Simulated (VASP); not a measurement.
# TaS2 (P-3m1) in VASP: notebook

TaS2 is run at these levels: PBE; tasks: single point.

All numbers are computed with VASP 6.6.1; they aren't measurements. Logs are shortened: lines on timing, memory, paths and dates and some standing lists are left out, and cuts for length are marked.

## (1) The cell of the first run

The structure is trigonal, space group P-3m1 (No. 164). Conventional cell: a = 3.338 Å, b = 3.338 Å, c = 5.902 Å, α = 90.00°, β = 90.00°, γ = 120.00°. Within 3.4 Å of Ta (site symmetry -3m) lie 6 S at 2.47 Å and 6 Ta at 3.34 Å. S (site symmetry 3m) has 3 Ta at 2.47 Å and 12 S at 3.34 to 3.64 Å within 3.7 Å.

## (2) Single point, PBE, collinear spin

INCAR

```
SYSTEM = TaS2
ALGO = Normal ; EDIFF = 1E-6
ENCUT = 500 ; GGA = PE
GGA_COMPAT = .FALSE. ; ISIF = 2
ISMEAR = 0 ; ISPIN = 2
LASPH = .TRUE. ; LCHARG = .FALSE.
LMAXMIX = 4 ; LORBIT = 11
LREAL = .FALSE. ; LWAVE = .FALSE.
MAGMOM = 0.05 0 0 ; NBANDS = 22
NELM = 200 ; PREC = Accurate
SIGMA = 0.05
```

KPOINTS

```
k-points
0
G
  12 12 6
  0 0 0
```

POSCAR

```
TaS2
1.0
    3.3380040275      0.0000000000      0.0000000000
   -1.6690020137      2.8907962857      0.0000000000
    0.0000000000      0.0000000000      5.9021981576
Ta S
1 2
Direct
    0.0000000000      0.0000000000      0.0000000000
    0.3333333333      0.6666666667      0.2614569314
    0.6666666667      0.3333333333      0.7385430686
```

Potentials or basis: VASP PAW PBE potentials, release 64 (Ta_pv, S).

Run with:

```console
cat potpaw_PBE.64/Ta_pv/POTCAR potpaw_PBE.64/S/POTCAR > POTCAR
mpirun -np 1 vasp_std > vasp.out
```

OUTCAR:

```text
SYSTEM = TaS2
   EDIFF = 1E-6
   ENCUT = 500
   GGA = PE
   ISIF = 2
   ISMEAR = 0
   ISPIN = 2
   LASPH = .TRUE.
   LORBIT = 11
   LREAL = .FALSE.
   NELM = 200
   PREC = Accurate

 ion  position               nearest neighbor table
   1  0.000  0.000  0.000-   2 2.47   3 2.47   2 2.47   3 2.47   3 2.47   2 2.47
   2  0.333  0.667  0.261-   1 2.47   1 2.47   1 2.47
   3  0.667  0.333  0.739-   1 2.47   1 2.47   1 2.47

  LATTYP: Found a hexagonal cell.
 ALAT       =     3.3380040275
 C/A-ratio  =     1.7681818563

  Lattice vectors:

 A1 = (   3.3380040275,   0.0000000000,   0.0000000000)
 A2 = (  -1.6690020137,   2.8907962857,   0.0000000000)
 A3 = (   0.0000000000,   0.0000000000,   5.9021981576)

Analysis of symmetry for initial positions (statically):
=====================================================================
 Subroutine PRICEL returns:
 Original cell was already a primitive cell.

 Routine SETGRP: Setting up the symmetry group for a
 hexagonal supercell.

 Subroutine GETGRP returns: Found 12 space group operations
 (whereof 12 operations were pure point group operations)
 out of a pool of 24 trial point group operations.

The static configuration has the point symmetry D_3d.

Analysis of symmetry for dynamics (positions and initial velocities):
=====================================================================
 Subroutine PRICEL returns:
 Original cell was already a primitive cell.

 Routine SETGRP: Setting up the symmetry group for a
 hexagonal supercell.

 Subroutine GETGRP returns: Found 12 space group operations
 (whereof 12 operations were pure point group operations)
 out of a pool of 24 trial point group operations.

The dynamic configuration has the point symmetry D_3d.

Analysis of structural, dynamic, and magnetic symmetry:
=====================================================================
 Subroutine PRICEL returns:
 Original cell was already a primitive cell.

 Routine SETGRP: Setting up the symmetry group for a
 hexagonal supercell.

 Subroutine GETGRP returns: Found 12 space group operations
 (whereof 12 operations were pure point group operations)
 out of a pool of 24 trial point group operations.

The overall configuration has the point symmetry D_3d.

 Subroutine INISYM returns: Found 12 space group operations
 (whereof 12 operations are pure point group operations),
 and found     1 'primitive' translations

----------------------------------------------------------------------------------------

[... 116 lines left out ...]
  Fermi-wavevector in a.u.,A,eV,Ry     =   1.210073  2.286705 19.922678  1.464276
  Thomas-Fermi vector in A             =   2.345630
   LORBIT       =     11    0 simple, 1 ext, 2 COOP (PROOUT), +10 PAW based schemes
   GGA     = PE    functional components
   LHFCALC =     F    Hartree Fock is set to
   AEXX    =    0.0000 exact exchange contribution
   IVDW    =     0    specifies the selected vdW correction
   LEPSILON=     F    determine dielectric tensor
   LRPA    =     F    only Hartree local field effects (RPA)
 spin polarized calculation
 Gauss-broadening in eV      SIGMA  =   0.05
  energy-cutoff  :      500.00
  volume of cell :       56.95
 maximum number of plane-waves:      1467
   NGX = 13   NGY = 13   NGZ = 21

 number of electron      23.0000000 magnetization      -0.0000612

 number of electron      23.0000000 magnetization       0.0000050

 Free energy of the ion-electron system (eV)
  ---------------------------------------------------
  ext. energy  EPLUGINS =         0.00000000
  ---------------------------------------------------
  free energy    TOTEN  =       -23.10923267 eV

  energy without entropy =      -23.10728378  energy(sigma->0) =      -23.10825822

 E-fermi :   5.6523     XC(G=0): -10.5924

 val. band max:        5.6481274049   @ k =   0.0000   0.0000   0.0000
 cond. band min:       5.6774661869   @ k =   0.0833   0.0833   0.0000
 fundamental gap:      0.0293387820
 Fermi energy:         5.6523173175

 spin component 1

 k-point     1 :       0.0000    0.0000    0.0000
  band No.  band energies     occupation
      1     -29.6141      1.00000
      2     -29.5938      1.00000
      3     -29.5938      1.00000
      4      -9.3004      1.00000
      5      -7.3671      1.00000
      6      -1.3382      1.00000
[... 589 lines left out ...]
     21      16.2890      0.00000
     22      17.5853      0.00000

 [... further k-points ...]

 spin component 2

 k-point     1 :       0.0000    0.0000    0.0000
  band No.  band energies     occupation
      1     -29.6140      1.00000
      2     -29.5937      1.00000
      3     -29.5937      1.00000
      4      -9.3003      1.00000
      5      -7.3671      1.00000
      6      -1.3382      1.00000
[... 589 lines left out ...]
     21      16.2890      0.00000
     22      17.5853      0.00000

 [... further k-points ...]
[... 5 lines left out ...]
  --------------------------------------------------------------------------------------
  -------------------------------------------------------------------------------------
  Total        1.0189707      1.0189707      1.0515174      0.0000000     -0.0000000      0.0000000
  in kB       28.6651443     28.6651443     29.5807325      0.0000000     -0.0000000      0.0000000
  external PRESSURE =      28.9703404 kB  Pullay stress =       0.0000000 kB

 VOLUME and BASIS-vectors are now :
 -----------------------------------------------------------------------------
  energy-cutoff  :      500.00
  volume of cell :       56.95
      direct lattice vectors                 reciprocal lattice vectors
     3.338004027  0.000000000  0.000000000     0.299580226  0.172962724  0.000000000
    -1.669002014  2.890796286  0.000000000     0.000000000  0.345925448  0.000000000
     0.000000000  0.000000000  5.902198158     0.000000000  0.000000000  0.169428402

 POSITION                                       TOTAL-FORCE (eV/Angst)
 -----------------------------------------------------------------------------------
      0.00000      0.00000      0.00000        -0.000000      0.000000      0.000000
     -0.00000      1.92720      1.54317        -0.000000     -0.000000      0.013136
      1.66900      0.96360      4.35903         0.000000      0.000000     -0.013136
 -----------------------------------------------------------------------------------
    total drift:                               -0.000000     -0.000000     -0.000000

  FREE ENERGIE OF THE ION-ELECTRON SYSTEM (eV)
  ---------------------------------------------------
  free  energy   TOTEN  =       -23.1092326707 eV

  energy  without entropy=      -23.1072837790  energy(sigma->0) =      -23.10825822

 total charge

# of ion       s       p       d       tot
------------------------------------------
    1        0.306   6.217   2.279   8.801
    2        1.356   2.378   0.000   3.734
    3        1.356   2.378   0.000   3.734
--------------------------------------------------
tot          3.018  10.972   2.279  16.269

 magnetization (x)

# of ion       s       p       d       tot
------------------------------------------
    1        0.000   0.000   0.000   0.000
    2       -0.000  -0.000   0.000  -0.000
    3       -0.000  -0.000   0.000  -0.000
--------------------------------------------------
tot         -0.000  -0.000   0.000   0.000
```

Run time: 2.3 min. Hardware: 1 thread of Oxide Virtual Turin-like, shared host; peak memory 0.27 GiB.

What came out:

| Item | Value |
| --- | --- |
| Free energy | -23.1092 eV |
| Pressure | 2.9 GPa |
| Largest force | 0.013 eV/Å |
| Net moment | 0.00 μB per cell |
| Valence electrons inside the program's atomic spheres | Ta 8.80; S 3.73 |

Forces in eV/Å, atoms in the order of the input:
```
Ta   0.000  0.000  0.000
S    0.000  0.000  0.013
S    0.000  0.000 -0.013
```

Stress tensor (GPa, compression positive):
```
2.87 0.00 0.00
0.00 2.87 0.00
0.00 0.00 2.96
```

Levels at points of the mesh, in eV from the Fermi level:
Spin up:
```
           k point  band 8  band 9  band 10  band 11  band 12  band 13  band 14  band 15  band 16  band 17
(0.00, 0.00, 0.00)   -3.78   -1.25    -0.60    -0.60     0.00     0.21     0.21     3.77     3.77     5.37
(0.50, 0.00, 0.00)   -4.44   -3.75    -3.49    -2.10    -0.92     2.63     3.21     4.26     4.95     5.56
(0.00, 0.00, 0.50)   -3.74   -3.71    -0.78    -0.78     0.17     0.17     1.04     4.23     4.23     5.75
(0.50, 0.00, 0.50)   -4.37   -3.92    -2.17    -1.74    -1.37     2.62     3.21     4.19     4.35     5.16
```
Spin down:
| k point | band 9 | band 10 | band 11 | band 12 | band 13 | band 14 | band 15 | band 16 |
| --- | --- | --- | --- | --- | --- | --- | --- | --- |
| (0.00, 0.00, 0.00) | -1.25 | -0.60 | -0.60 | 0.00 | 0.21 | 0.21 | 3.77 | 3.77 |
| (0.50, 0.00, 0.00) | -3.75 | -3.49 | -2.10 | -0.92 | 2.63 | 3.21 | 4.26 | 4.95 |
| (0.00, 0.00, 0.50) | -3.71 | -0.78 | -0.78 | 0.17 | 0.17 | 1.04 | 4.23 | 4.23 |
| (0.50, 0.00, 0.50) | -3.92 | -2.17 | -1.74 | -1.37 | 2.62 | 3.21 | 4.19 | 4.35 |

Caveat: spin-orbit coupling is left out, which moves the levels of the heavy elements.

## (3) Single point, PBE, non-collinear spin, zero start, spin-orbit coupling

INCAR

```
SYSTEM = TaS2
PREC = Accurate
ENCUT = 500
EDIFF = 1E-6
ISMEAR = 0
SIGMA = 0.05
LREAL = .FALSE.
LASPH = .TRUE.
NELM = 200
ALGO = Normal
ISIF = 2
LWAVE = .FALSE.
LCHARG = .TRUE.
LNONCOLLINEAR = .TRUE.
MAGMOM = 0 0 0 0 0 0 0 0 0
LORBIT = 11
LSORBIT = .TRUE.
GGA_COMPAT = .FALSE.
LORBMOM = .TRUE.
LMAXMIX = 4
GGA = PE
LVHAR = .TRUE.
NBANDS = 36
```

KPOINTS

```
regular mesh
0
G
  10 10 4
  0 0 0
```

POSCAR is that of step 2.

Potentials or basis: VASP PAW PBE potentials, release 64 (Ta_pv, S).

Run with:

```console
cat potpaw_PBE.64/Ta_pv/POTCAR potpaw_PBE.64/S/POTCAR > POTCAR
mpirun -np 1 vasp_ncl > vasp.out
```

It took 2.4 min on 1 thread of Oxide Virtual Turin-like, shared host; peak memory 0.32 GiB.

The run converged. Its results:

- Free energy: -23.7809 eV
- Pressure: 3.1 GPa
- Largest force: 0.014 eV/Å
- Net moment: 0.00 μB per cell
- Valence electrons inside the program's atomic spheres: Ta 8.81; S 3.73

Forces on the atoms (eV/Å):
```
Ta   0.000  0.000  0.000
S    0.000  0.000  0.014
S    0.000  0.000 -0.014
```

Moments on the atoms (μB; x, y, z):
```
Ta  0.00 0.00 0.00
S   0.00 0.00 0.00
S   0.00 0.00 0.00
```

Caveat: the cell stands under pressure.
